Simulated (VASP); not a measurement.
# AgI2 (Fd-3m) in VASP: single point with PBE

Aim: the single point of AgI2 with PBE.

Everything below comes from runs of VASP 6.6.1. Logs are shortened: lines on timing, memory, paths and dates and some standing lists are left out, and cuts for length are marked.

## (1) The cell of the first run

The structure is cubic, space group Fd-3m (No. 227). The conventional cell has a = 9.088 Å, b = 9.088 Å, c = 9.088 Å, α = 90.00°, β = 90.00°, γ = 90.00°. Within 4.9 Å of Ag (site symmetry -43m) lie 12 I at 3.77 Å and 4 Ag at 3.94 Å. I (site symmetry -3m) has 6 I at 3.21 Å and 6 Ag at 3.77 Å within 4.2 Å.

## (2) Single point, PBE

File INCAR:

```
SYSTEM = AgI2
ALGO = Normal
EDIFF = 1E-6
ENCUT = 500
GGA = PE
GGA_COMPAT = .FALSE.
ISIF = 2
ISMEAR = -1
LASPH = .TRUE.
LCHARG = .FALSE.
LREAL = .FALSE.
LWAVE = .FALSE.
NBANDS = 34
NELM = 120
PREC = Accurate
SIGMA = 0.1
```

File KPOINTS:

```
k-points
0
G
  7 7 7
  0 0 0
```

File POSCAR:

```
AgI2
1.0
    0.0000000000      4.5442100000      4.5442100000
    4.5442100000      0.0000000000      4.5442100000
    4.5442100000      4.5442100000      0.0000000000
Ag I
2 4
Direct
    0.0000000000      0.0000000000      0.0000000000
    0.2500000000      0.2500000000      0.2500000000
    0.6250000000      0.6250000000      0.6250000000
    0.1250000000      0.6250000000      0.6250000000
    0.6250000000      0.6250000000      0.1250000000
    0.6250000000      0.1250000000      0.6250000000
```

Potentials or basis: VASP PAW PBE potentials, release 64 (Ag, I).

Command:

```
cat potpaw_PBE.64/Ag/POTCAR potpaw_PBE.64/I/POTCAR > POTCAR
mpirun -np 1 vasp_std > vasp.out
```

OUTCAR:

```text
SYSTEM = AgI2
   EDIFF = 1E-6
   ENCUT = 500
   GGA = PE
   ISIF = 2
   ISMEAR = -1
   LASPH = .TRUE.
   LREAL = .FALSE.
   NELM = 120
   PREC = Accurate

 ion  position               nearest neighbor table
   1  0.000  0.000  0.000-
   2  0.250  0.250  0.250-
   3  0.625  0.625  0.625-   4 3.21   5 3.21   6 3.21   5 3.21   6 3.21   4 3.21
   4  0.125  0.625  0.625-   3 3.21   5 3.21   6 3.21   3 3.21   5 3.21   6 3.21
   5  0.625  0.625  0.125-   3 3.21   3 3.21   4 3.21   6 3.21   6 3.21   4 3.21
   6  0.625  0.125  0.625-   3 3.21   5 3.21   3 3.21   4 3.21   5 3.21   4 3.21

  LATTYP: Found a face centered cubic cell.
 ALAT       =     9.0884200000

  Lattice vectors:

 A1 = (   0.0000000000,   4.5442100000,   4.5442100000)
 A2 = (   4.5442100000,   0.0000000000,   4.5442100000)
 A3 = (   4.5442100000,   4.5442100000,   0.0000000000)

Analysis of symmetry for initial positions (statically):
=====================================================================
 Subroutine PRICEL returns:
 Original cell was already a primitive cell.

 Routine SETGRP: Setting up the symmetry group for a
 face centered cubic supercell.

 Subroutine GETGRP returns: Found 48 space group operations
 (whereof 24 operations were pure point group operations)
 out of a pool of 48 trial point group operations.

The static configuration has the point symmetry T_d .
 The point group associated with its full space group is O_h .

Analysis of symmetry for dynamics (positions and initial velocities):
=====================================================================
 Subroutine PRICEL returns:
 Original cell was already a primitive cell.

 Routine SETGRP: Setting up the symmetry group for a
 face centered cubic supercell.

 Subroutine GETGRP returns: Found 48 space group operations
 (whereof 24 operations were pure point group operations)
 out of a pool of 48 trial point group operations.

The dynamic configuration has the point symmetry T_d .
 The point group associated with its full space group is O_h .

 Subroutine INISYM returns: Found 48 space group operations
 (whereof 24 operations are pure point group operations),
 and found     1 'primitive' translations

----------------------------------------------------------------------------------------

                                     Primitive cell
[... 93 lines left out ...]
   NELM   =    120;   NELMIN=  2; NELMDL= -5     # of ELM steps
   EDIFF  = 0.1E-05   stopping-criterion for ELM
   LREAL  =      F    real-space projection
   EDIFFG = 0.1E-04   stopping-criterion for IOM
   NSW    =      0    number of steps for IOM
   IBRION =     -1    ionic relax: 0-MD 1-quasi-New 2-CG
   NFREE  =      0    steps in history (QN), initial steepest desc. (CG)
   ISIF   =      2    stress and relaxation
   ISYM   =      2    0-nonsym 1-usesym 2-fastsym
   POTIM  = 0.5000    time-step for ionic-motion
   TEBEG  =    0.0;   TEEND  =   0.0 temperature during run
   PSTRESS=    0.0 pullay stress
   NELECT =      50.0000    total number of electrons
   NUPDOWN=      -1.0000    fix difference up-down
   EMIN   =  10.00;   EMAX   =-10.00  energy-range for DOS
   EFERMI =   0.00;   METHOD = LEGACY
   ISMEAR =    -1;   SIGMA  =   0.10  broadening in eV -4-tet -1-fermi 0-gaus
   EFERMI_NEDOS =   21; number of points for ismear=-14 and -15
   IALGO  =     38    algorithm
   IMIX   =      4    mixing-type and parameters
     AMIX     =   0.40;   BMIX     =  1.00
     AMIX_MAG =   1.60;   BMIX_MAG =  1.00
  volume/ion in A,a.u.               =      31.28       211.08
  Fermi-wavevector in a.u.,A,eV,Ry     =   1.053408  1.990652 15.097943  1.109668
  Thomas-Fermi vector in A             =   2.188528
   LORBIT       =      0    0 simple, 1 ext, 2 COOP (PROOUT), +10 PAW based schemes
   GGA     = PE    functional components
   LHFCALC =     F    Hartree Fock is set to
   AEXX    =    0.0000 exact exchange contribution
   IVDW    =     0    specifies the selected vdW correction
   LEPSILON=     F    determine dielectric tensor
   LRPA    =     F    only Hartree local field effects (RPA)
 non-spin polarized calculation
  energy-cutoff  :      500.00
  volume of cell :      187.67
 maximum number of plane-waves:      4797
   NGX = 23   NGY = 23   NGZ = 23

 number of electron      49.9999996 magnetization

 Free energy of the ion-electron system (eV)
  ---------------------------------------------------
  ext. energy  EPLUGINS =         0.00000000
  ---------------------------------------------------
  free energy    TOTEN  =        -6.37427742 eV

  energy without entropy =       -6.20421471  energy(sigma->0) =       -6.28924607

 E-fermi :   5.6091     XC(G=0):  -9.3092

 val. band max:        5.5579077046   @ k =   0.4286   0.2857   0.1429
 cond. band min:       5.6173211096   @ k =   0.4286   0.2857   0.0000
 fundamental gap:      0.0594134050
 Fermi energy:         5.6091220280

 k-point     1 :       0.0000    0.0000    0.0000
  band No.  band energies     occupation
      1      -9.4939      2.00000
      2      -6.9262      2.00000
      3      -6.9262      2.00000
      4      -6.9262      2.00000
      5      -1.9392      2.00000
      6       0.2263      2.00000
[... 729 lines left out ...]
     33      11.1011      0.00000
     34      11.3291      0.00000

------------------------ aborting loop because EDIFF is reached ----------------------------------------

  FORCE on cell =-STRESS in cart. coord.  units (eV):
  Direction    XX          YY          ZZ          XY          YZ          ZX
  --------------------------------------------------------------------------------------
  -------------------------------------------------------------------------------------
  Total        7.0459579      7.0459579      7.0459579      0.0000000     -0.0000000      0.0000000
  in kB       60.1513598     60.1513598     60.1513598      0.0000000     -0.0000000      0.0000000
  external PRESSURE =      60.1513598 kB  Pullay stress =       0.0000000 kB

 VOLUME and BASIS-vectors are now :
 -----------------------------------------------------------------------------
  energy-cutoff  :      500.00
  volume of cell :      187.67
      direct lattice vectors                 reciprocal lattice vectors
     0.000000000  4.544210000  4.544210000    -0.110030126  0.110030126  0.110030126
     4.544210000  0.000000000  4.544210000     0.110030126 -0.110030126  0.110030126
     4.544210000  4.544210000  0.000000000     0.110030126  0.110030126 -0.110030126

 POSITION                                       TOTAL-FORCE (eV/Angst)
 -----------------------------------------------------------------------------------
      0.00000      0.00000      0.00000        -0.000000     -0.000000     -0.000000
      2.27210      2.27210      2.27210         0.000000      0.000000      0.000000
      5.68026      5.68026      5.68026        -0.000000      0.000000      0.000000
      5.68026      3.40816      3.40816        -0.000000      0.000000     -0.000000
      3.40816      3.40816      5.68026        -0.000000      0.000000     -0.000000
      3.40816      5.68026      3.40816        -0.000000      0.000000      0.000000
 -----------------------------------------------------------------------------------
    total drift:                               -0.000000     -0.000000     -0.000000

  FREE ENERGIE OF THE ION-ELECTRON SYSTEM (eV)
  ---------------------------------------------------
  free  energy   TOTEN  =        -6.3742774227 eV

  energy  without entropy=       -6.2042147097  energy(sigma->0) =       -6.28924607
```

OSZICAR:

```text
N       E                     dE             d eps       ncg     rms          rms(c)
DAV:   1     0.288340165135E+03    0.28834E+03   -0.20476E+04  1360   0.122E+03
DAV:   2     0.142805466417E+02   -0.27406E+03   -0.25924E+03  1596   0.233E+02
DAV:   3    -0.617155610337E+01   -0.20452E+02   -0.19997E+02  1476   0.602E+01
DAV:   4    -0.663326880603E+01   -0.46171E+00   -0.46016E+00  1682   0.964E+00
DAV:   5    -0.663904963987E+01   -0.57808E-02   -0.57802E-02  1646   0.117E+00    0.150E+01
DAV:   6    -0.639064330936E+01    0.24841E+00   -0.80196E-01  1472   0.617E+00    0.944E+00
DAV:   7    -0.637412754510E+01    0.16516E-01   -0.16657E-01  1430   0.197E+00    0.198E+00
DAV:   8    -0.637477811892E+01   -0.65057E-03   -0.67311E-03  1542   0.391E-01    0.301E-01
DAV:   9    -0.637425608175E+01    0.52204E-03   -0.11583E-03  1496   0.152E-01    0.874E-02
DAV:  10    -0.637427299509E+01   -0.16913E-04   -0.25135E-04  1540   0.721E-02    0.333E-02
DAV:  11    -0.637427652449E+01   -0.35294E-05   -0.24803E-05  1450   0.239E-02    0.141E-02
DAV:  12    -0.637427742270E+01   -0.89821E-06   -0.26549E-06  1212   0.911E-03
   1 F= -.63742774E+01 E0= -.62892461E+01  d E =-.170063E+00
```

It took 2.2 min on 1 thread of Intel Xeon 8481C, shared host; peak memory 0.37 GiB.

Results:

- Free energy: -6.3743 eV
- Pressure: 6.0 GPa
- Band gap on the k mesh: zero (bands 25 and 26 overlap by 0.75 eV)

Levels at points of the mesh, in eV from the Fermi level:
```
           k point  band 21  band 22  band 23  band 24  band 25  band 26  band 27  band 28  band 29  band 30
(0.00, 0.00, 0.00)    -1.91    -0.13    -0.13    -0.13     0.69     0.69     0.69     1.41     1.92     1.92
```

Caveat: the cell stands under pressure; spin-orbit coupling is left out, which moves the levels of the heavy elements.

The gap in the log of VASP goes by the Fermi energy; the results here count the filled bands.